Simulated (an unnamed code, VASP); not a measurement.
# One calculation of KF, two programs

File INCAR:

```
ALGO = Normal
EDIFF = 1E-7
ENCUT = 520
GGA = PE
ISIF = 2
ISMEAR = 0
LASPH = T
LCHARG = F
LREAL = F
LWAVE = F
NBANDS = 24
NELM = 100
PREC = Accurate
SIGMA = 0.01
```

File KPOINTS:

```
k-points
0
Gamma
  6 6 4
```

File POSCAR:

```
KF
1.0
    4.6353555890      0.0000000000      0.0000000000
   -2.3176777945      4.0143356957      0.0000000000
    0.0000000000      0.0000000000      5.4814279296
K F
2 2
Direct
    0.3333333333      0.6666666667      0.2500000000
    0.6666666667      0.3333333333      0.7500000000
    0.6666666667      0.3333333333      0.2500000000
    0.3333333333      0.6666666667      0.7500000000
```

Input for the unnamed code:

```yaml
crystal:
  lattice:
    - [4.635355589, 0.0, 0.0]
    - [-2.3176777945, 4.0143356957, 0.0]
    - [0.0, 0.0, 5.4814279296]
  atoms:
    - { symbol: K, position: [0.3333333333, 0.6666666667, 0.25] }
    - { symbol: K, position: [0.6666666667, 0.3333333333, 0.75] }
    - { symbol: F, position: [0.6666666667, 0.3333333333, 0.25] }
    - { symbol: F, position: [0.3333333333, 0.6666666667, 0.75] }
kpoints:
  mp_grid: { grid: [6, 6, 4] }
hamiltonian:
  xc: pbe
scf:
  occupations: { method: fixed }
  n_extra_bands: 5
output:
  forces: true
  stress: true
  eigenvalues: true
```

Alike in both runs: task single point; functional PBE; k mesh 6 × 6 × 4; no spin polarisation.

|  | VASP | unnamed code |
| --- | --- | --- |
| version | VASP 6.6.1 | unnamed code |
| potentials or method | VASP PAW PBE potentials, release 64 (K_sv, F) | plane waves, PAW |
| plane-wave cutoff (eV) | 520 | 420 |
| occupations | gaussian, width 0.01 eV | fixed |
| valence electrons in the cell | 32 | 32 |

VASP gave:

| Quantity | Value |
| --- | --- |
| gap on the k mesh at the Fermi level (eV) | 5.06 |
| pressure (GPa) | -1.2 |
| traceless stress, the component that is largest in VASP (GPa) | -0.14 |

Task: Which values does the unnamed code return?

Result: gap on the k mesh at the Fermi level (eV): 5.07; pressure (GPa): -1.2; traceless stress, the component that is largest in VASP (GPa): -0.14.

Time and hardware:

|  | unnamed code | VASP |
| --- | --- | --- |
| wall time | 1.4 s | not given |
| run on | 2 threads | 1 core |
| processor | Arm Neoverse V1 | Intel Xeon 8259CL |
| launch command | `dft run input.yaml --threads 2 --pin off --max-ram 2764MiB --backend cpu --events-out ev --progress --plain --runs-dir out` | `mpirun -np 1 vasp_std > vasp.out` |

Each time is that of a single run on a shared host, so it is rough. A time includes anything else that the run computed. The unnamed code was a development build. These times show the scale of the cost.
